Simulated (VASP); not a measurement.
# Al in VASP: single point with PBE+D3(BJ)

Aim: the single point of Al with PBE+D3(BJ).

Program: VASP 6.6.1. These are calculated values, not measurements. Logs are shortened: lines on timing, memory, paths and dates and some standing lists are left out, and cuts for length are marked.

### 1 The cell of the first run

The cell holds a slab with vacuum, 17 atoms: a = 8.100 Å, b = 5.728 Å, c = 15.296 Å, α = 90.00°, β = 90.00°, γ = 90.00°.

### 2 Single point, PBE+D3(BJ)

Input file INCAR:

```
SYSTEM = Al
PREC = Accurate
ENCUT = 400
EDIFF = 1E-6
ISMEAR = 0
SIGMA = 0.05
LREAL = .FALSE.
LASPH = .TRUE.
NELM = 120
ALGO = Normal
ISIF = 2
LWAVE = .FALSE.
LCHARG = .FALSE.
GGA = PE
IVDW = 12
NBANDS = 40
GGA_COMPAT = .FALSE.
NELMDL = -8
```

Input file KPOINTS:

```
regular mesh
0
G
  2 3 1
  0 0 0
```

Input file POSCAR:

```
Al
1.0
    8.1000000000      0.0000000000      0.0000000000
    0.0000000000      5.7275650000      0.0000000000
    0.0000000000      0.0000000000     15.2956740000
Al
17
Direct
    0.2500000000      0.2500000000      0.0653779600
    0.7500000000      0.2500000000      0.0653779600
    0.2500000000      0.7499999900      0.0653779600
    0.7500000000      0.7499999900      0.0653779600
    0.0004747692     -0.0034310113      0.1474446119
    0.4998251674     -0.0033079066      0.1473967226
    0.0004351393      0.5033542188      0.1474525407
    0.4998674922      0.5032401909      0.1474106065
    0.2503276252      0.2499216282      0.2462475311
    0.7504783215      0.2499772461      0.2329018531
    0.2502864311      0.7499577447      0.2459873010
    0.7504945969      0.7500945838      0.2380946313
   -0.0083370984     -0.0076193491      0.3253714039
    0.5095538838     -0.0075279851      0.3253621742
   -0.0084291411      0.5075939737      0.3253877283
    0.5096402927      0.5075402783      0.3253740175
    0.7509028506      0.2495995673      0.4065129497
```

Potentials or basis: VASP PAW PBE potentials, release 64 (Al).

Command:

```bash
$ cat potpaw_PBE.64/Al/POTCAR > POTCAR
$ mpirun -np 1 vasp_std > vasp.out
```

OUTCAR:

```text
SYSTEM = Al
   PREC = Accurate
   ENCUT = 400
   EDIFF = 1E-6
   ISMEAR = 0
   LREAL = .FALSE.
   LASPH = .TRUE.
   NELM = 120
   ISIF = 2
   GGA = PE
   IVDW = 12
   NELMDL = -8
 IVDW          = 12

 ion  position               nearest neighbor table
   1  0.250  0.250  0.065-   9 2.77   5 2.79   7 2.79   6 2.79   8 2.79   3 2.86   3 2.86
   2  0.750  0.250  0.065-  10 2.56   8 2.79   6 2.79   7 2.79   5 2.79   4 2.86   4 2.86
   3  0.250  0.750  0.065-  11 2.76   5 2.77   7 2.77   6 2.77   8 2.77   1 2.86   1 2.86
   4  0.750  0.750  0.065-  12 2.64   6 2.77   8 2.77   5 2.77   7 2.77   2 2.86   2 2.86
   5  0.000  0.997  0.147-  13 2.72   3 2.77   4 2.77   1 2.79   2 2.79  10 2.81   7 2.82  12 2.83
                            11 2.89   7 2.90   9 2.91
   6  0.500  0.997  0.147-  14 2.72   3 2.77   4 2.77   1 2.79   2 2.79  10 2.82   8 2.83  12 2.84
                            11 2.89   8 2.90   9 2.91
   7  0.000  0.503  0.147-  15 2.72   3 2.77   4 2.77   1 2.79   2 2.79  10 2.81   5 2.82  12 2.83
                            11 2.89   5 2.90   9 2.91
   8  0.500  0.503  0.147-  16 2.72   3 2.77   4 2.77   1 2.79   2 2.79  10 2.82   6 2.83  12 2.84
                            11 2.89   6 2.90   9 2.91
   9  0.250  0.250  0.246-   1 2.77  13 2.83  15 2.83  14 2.84  16 2.84  11 2.86  11 2.86   6 2.91
                             8 2.91   5 2.91   7 2.91
  10  0.750  0.250  0.233-   2 2.56  17 2.66   7 2.81   5 2.81   8 2.82   6 2.82  16 2.83  14 2.83
                            15 2.83  13 2.83  12 2.86  12 2.87
  11  0.250  0.750  0.246-   3 2.76  13 2.79  15 2.79  14 2.80  16 2.80   9 2.86   9 2.86   6 2.89
                             8 2.89   5 2.89   7 2.89
  12  0.750  0.750  0.238-   4 2.64  14 2.74  16 2.74  13 2.74  15 2.74   5 2.83   7 2.83   6 2.84
                             8 2.84  10 2.86  10 2.87
  13  0.992  0.992  0.325-   5 2.72  17 2.74  12 2.74  15 2.78  11 2.79  10 2.83   9 2.83  15 2.95

  14  0.510  0.992  0.325-   6 2.72  12 2.74  17 2.74  16 2.78  11 2.80  10 2.83   9 2.84  16 2.95

  15  0.992  0.508  0.325-   7 2.72  17 2.74  12 2.74  13 2.78  11 2.79  10 2.83   9 2.83  13 2.95

  16  0.510  0.508  0.325-   8 2.72  12 2.74  17 2.75  14 2.78  11 2.80  10 2.83   9 2.84  14 2.95

  17  0.751  0.250  0.407-  10 2.66  13 2.74  15 2.74  14 2.74  16 2.75

  LATTYP: Found a simple orthorhombic cell.
 ALAT       =     5.7275650000
 B/A-ratio  =     1.4142135445
 C/A-ratio  =     2.6705369559

  Lattice vectors:

 A1 = (   0.0000000000,  -5.7275650000,   0.0000000000)
 A2 = (   8.1000000000,   0.0000000000,   0.0000000000)
 A3 = (   0.0000000000,   0.0000000000,  15.2956740000)

Analysis of symmetry for initial positions (statically):
=====================================================================
 Subroutine PRICEL returns:
 Original cell was already a primitive cell.

 Routine SETGRP: Setting up the symmetry group for a
 simple orthorhombic supercell.

 Subroutine GETGRP returns: Found  1 space group operations
 (whereof  1 operations were pure point group operations)
 out of a pool of  8 trial point group operations.

The static configuration has the point symmetry C_1 .

Analysis of symmetry for dynamics (positions and initial velocities):
=====================================================================
 Subroutine PRICEL returns:
 Original cell was already a primitive cell.

 Routine SETGRP: Setting up the symmetry group for a
 simple orthorhombic supercell.

 Subroutine GETGRP returns: Found  1 space group operations
 (whereof  1 operations were pure point group operations)
 out of a pool of  8 trial point group operations.

The dynamic configuration has the point symmetry C_1 .

 Subroutine INISYM returns: Found  1 space group operations
 (whereof  1 operations are pure point group operations),
 and found     1 'primitive' translations

----------------------------------------------------------------------------------------

                                     Primitive cell

  volume of cell :     709.6164

  direct lattice vectors                    reciprocal lattice vectors
     8.100000000  0.000000000  0.000000000     0.123456790  0.000000000  0.000000000
     0.000000000  5.727565000  0.000000000     0.000000000  0.174594265  0.000000000
     0.000000000  0.000000000 15.295674000     0.000000000  0.000000000  0.065377962

  length of vectors
     8.100000000  5.727565000 15.295674000     0.123456790  0.174594265  0.065377962

  position of ions in fractional coordinates (direct lattice)
     0.250000000  0.250000000  0.065377960
     0.750000000  0.250000000  0.065377960
     0.250000000  0.749999990  0.065377960
     0.750000000  0.749999990  0.065377960
     0.000474769  0.996568989  0.147444612
     0.499825167  0.996692093  0.147396723
[... 9 lines left out ...]
     0.509640293  0.507540278  0.325374018
     0.750902851  0.249599567  0.406512950

  ion indices of the primitive-cell ions
   primitive index   ion index
                 1           1
                 2           2
                 3           3
                 4           4
                 5           5
                 6           6
[... 9 lines left out ...]
                16          16
                17          17

----------------------------------------------------------------------------------------

 KPOINTS: regular mesh

Automatic generation of k-mesh.
 Grid dimensions read from file:
 generate k-points for:    2    3    1

 Generating k-lattice:

  Cartesian coordinates                     Fractional coordinates (reciprocal lattice)
     0.061728395  0.000000000  0.000000000     0.500000000  0.000000000  0.000000000
     0.000000000  0.058198088  0.000000000     0.000000000  0.333333333  0.000000000
     0.000000000  0.000000000  0.065377962     0.000000000  0.000000000  1.000000000

  Length of vectors
     0.061728395  0.058198088  0.065377962

  Shift w.r.t. Gamma in fractional coordinates (k-lattice)
     0.000000000  0.000000000  0.000000000

 Subroutine IBZKPT returns following result:
 ===========================================

 Found      4 irreducible k-points:

 Following reciprocal coordinates:
            Coordinates               Weight
  0.000000  0.000000  0.000000      1.000000
  0.500000  0.000000  0.000000      1.000000
  0.000000  0.333333  0.000000      2.000000
  0.500000  0.333333  0.000000      2.000000
   k-points           NKPTS =      4   k-points in BZ     NKDIM =      4   number of bands    NBANDS=     40
   number of dos      NEDOS =    301   number of ions     NIONS =     17
   total plane-waves  NPLWV = 216000
   dimension x,y,z NGX =    54 NGY =   40 NGZ =  100
   dimension x,y,z NGXF=   108 NGYF=   80 NGZF=  200
   ions per type =              17
   NGX,Y,Z   is equivalent  to a cutoff of  11.08, 11.61, 10.87 a.u.
   NGXF,Y,Z  is equivalent  to a cutoff of  22.17, 23.22, 21.74 a.u.
 SYSTEM =  Al
   PREC   = accura    normal or accurate (medium, high low for compatibility)
   ISTART =      0    job   : 0-new  1-cont  2-samecut
   ICHARG =      2    charge: 1-file 2-atom 10-const
   ISPIN  =      1    spin polarized calculation?
   LNONCOLLINEAR =      F non collinear calculations
   LSORBIT =      F    spin-orbit coupling
   LASPH  =      T    aspherical Exc in radial PAW
   ENCUT  =  400.0 eV  29.40 Ry    5.42 a.u.  13.21  9.34 24.94*2*pi/ulx,y,z
   NELM   =    120;   NELMIN=  2; NELMDL= -8     # of ELM steps
   EDIFF  = 0.1E-05   stopping-criterion for ELM
   LREAL  =      F    real-space projection
   EDIFFG = 0.1E-04   stopping-criterion for IOM
   NSW    =      0    number of steps for IOM
   IBRION =     -1    ionic relax: 0-MD 1-quasi-New 2-CG
   NFREE  =      0    steps in history (QN), initial steepest desc. (CG)
   ISIF   =      2    stress and relaxation
   ISYM   =      2    0-nonsym 1-usesym 2-fastsym
   POTIM  = 0.5000    time-step for ionic-motion
   TEBEG  =    0.0;   TEEND  =   0.0 temperature during run
   PSTRESS=    0.0 pullay stress
   NELECT =      51.0000    total number of electrons
   NUPDOWN=      -1.0000    fix difference up-down
   EMIN   =  10.00;   EMAX   =-10.00  energy-range for DOS
   EFERMI =   0.00;   METHOD = LEGACY
   ISMEAR =     0;   SIGMA  =   0.05  broadening in eV -4-tet -1-fermi 0-gaus
   EFERMI_NEDOS =   21; number of points for ismear=-14 and -15
   IALGO  =     38    algorithm
   IMIX   =      4    mixing-type and parameters
     AMIX     =   0.40;   BMIX     =  1.00
     AMIX_MAG =   1.60;   BMIX_MAG =  1.00
  volume/ion in A,a.u.               =      41.74       281.69
  Fermi-wavevector in a.u.,A,eV,Ry     =   0.680650  1.286241  6.303362  0.463284
  Thomas-Fermi vector in A             =   1.759202
   LORBIT       =      0    0 simple, 1 ext, 2 COOP (PROOUT), +10 PAW based schemes
   GGA     = PE    functional components
   LHFCALC =     F    Hartree Fock is set to
   AEXX    =    0.0000 exact exchange contribution
   IVDW    =    12    specifies the selected vdW correction
   LEPSILON=     F    determine dielectric tensor
   LRPA    =     F    only Hartree local field effects (RPA)
 non-spin polarized calculation
 Gauss-broadening in eV      SIGMA  =   0.05
  energy-cutoff  :      400.00
  volume of cell :      709.62
 maximum number of plane-waves:     12934
 NGX is ok and might be reduce to    54

 number of electron      51.0000001 magnetization

 Free energy of the ion-electron system (eV)
  ---------------------------------------------------
  ext. energy  EPLUGINS =         0.00000000
  ---------------------------------------------------
  free energy    TOTEN  =       -57.89412939 eV

  energy without entropy =      -57.88324547  energy(sigma->0) =      -57.88868743

 E-fermi :   0.6090     XC(G=0):  -5.2597

 val. band max:        0.6068829248   @ k =   0.5000   0.3333   0.0000
 cond. band min:       0.7184559074   @ k =   0.0000   0.0000   0.0000
 fundamental gap:      0.1115729826
 Fermi energy:         0.6090097985

 k-point     1 :       0.0000    0.0000    0.0000
  band No.  band energies     occupation
      1      -9.6494      2.00000
      2      -7.5331      2.00000
      3      -7.3980      2.00000
      4      -7.2668      2.00000
      5      -5.4437      2.00000
      6      -5.2084      2.00000
[... 29 lines left out ...]
     36       2.6172      0.00000
     37       2.7913      0.00000
[... 88 lines left out ...]
      6      -6.0409      2.00000
[... 29 lines left out ...]
     36       3.0952      0.00000
     37       3.2264      0.00000
 [bands above 37 left out]

------------------------ aborting loop because EDIFF is reached ----------------------------------------

 Edisp (eV)   -3.63286

 E8    (eV) :    -1.7031

  FORCE on cell =-STRESS in cart. coord.  units (eV):
  Direction    XX          YY          ZZ          XY          YZ          ZX
  --------------------------------------------------------------------------------------
  -------------------------------------------------------------------------------------
  Total      -0.14417    -9.05544    -0.02129     0.00012     0.00466    -0.04557
  in kB      -0.32551   -20.44545    -0.04807     0.00026     0.01051    -0.10289
  external pressure =       -6.94 kB  Pullay stress =        0.00 kB

 VOLUME and BASIS-vectors are now :
 -----------------------------------------------------------------------------
  energy-cutoff  :      400.00
  volume of cell :      709.62
      direct lattice vectors                 reciprocal lattice vectors
     8.100000000  0.000000000  0.000000000     0.123456790  0.000000000  0.000000000
     0.000000000  5.727565000  0.000000000     0.000000000  0.174594265  0.000000000
     0.000000000  0.000000000 15.295674000     0.000000000  0.000000000  0.065377962

 POSITION                                       TOTAL-FORCE (eV/Angst)
 -----------------------------------------------------------------------------------
      2.02500      1.43189      1.00000         0.001656      0.000457      0.269135
      6.07500      1.43189      1.00000         0.003767     -0.000322     -0.539049
      2.02500      4.29567      1.00000         0.002766     -0.000991      0.220468
      6.07500      4.29567      1.00000         0.002600     -0.000086      0.029911
      0.00385      5.70791      2.25526        -0.002620      0.002506     -0.009035
      4.04858      5.70862      2.25453        -0.000950     -0.001556     -0.000474
[... 9 lines left out ...]
      4.12809      2.90697      4.97681        -0.001348     -0.001153      0.006661
      6.08231      1.42960      6.21789        -0.006927      0.003608      0.000694
 -----------------------------------------------------------------------------------
    total drift:                               -0.000017     -0.000000      0.000154

  FREE ENERGIE OF THE ION-ELECTRON SYSTEM (eV)
  ---------------------------------------------------
  free  energy   TOTEN  =       -61.5269852888 eV

  energy  without entropy=      -61.5161013694  energy(sigma->0) =      -61.52154333
```

Run time: 2.9 min. Hardware: 1 thread of Intel Xeon 8481C, shared host; peak memory 0.49 GiB.

What came out:

```yaml
Free_energy: -61.5270 eV
Largest_force: 0.539 eV/Å
Band_gap_on_the_k_mesh: zero (an odd number of electrons rules out a gap without spin polarisation)
Dispersion_energy_per_atom: -0.214 eV
```

Forces in eV/Å, atoms in the order of the input:
```
Al   0.002  0.000  0.269
Al   0.004  0.000 -0.539
Al   0.003 -0.001  0.220
Al   0.003  0.000  0.030
Al  -0.003  0.003 -0.009
Al  -0.001 -0.002  0.000
Al  -0.001 -0.002 -0.009
Al  -0.003  0.002 -0.001
Al   0.007  0.003  0.004
Al  -0.002  0.001 -0.007
Al   0.011 -0.002  0.009
Al  -0.004 -0.002  0.001
Al  -0.002 -0.002  0.009
Al  -0.003 -0.001  0.006
Al  -0.003  0.000  0.009
Al  -0.001 -0.001  0.007
Al  -0.007  0.004  0.001
```

Caveat: the k points lie up to 0.39 Å⁻¹ apart, too coarse for converged energies and pressures of a metal; there is no dipole correction, which matters where the two faces differ.

The gap in the log of VASP goes by the Fermi energy; the results here count the filled bands.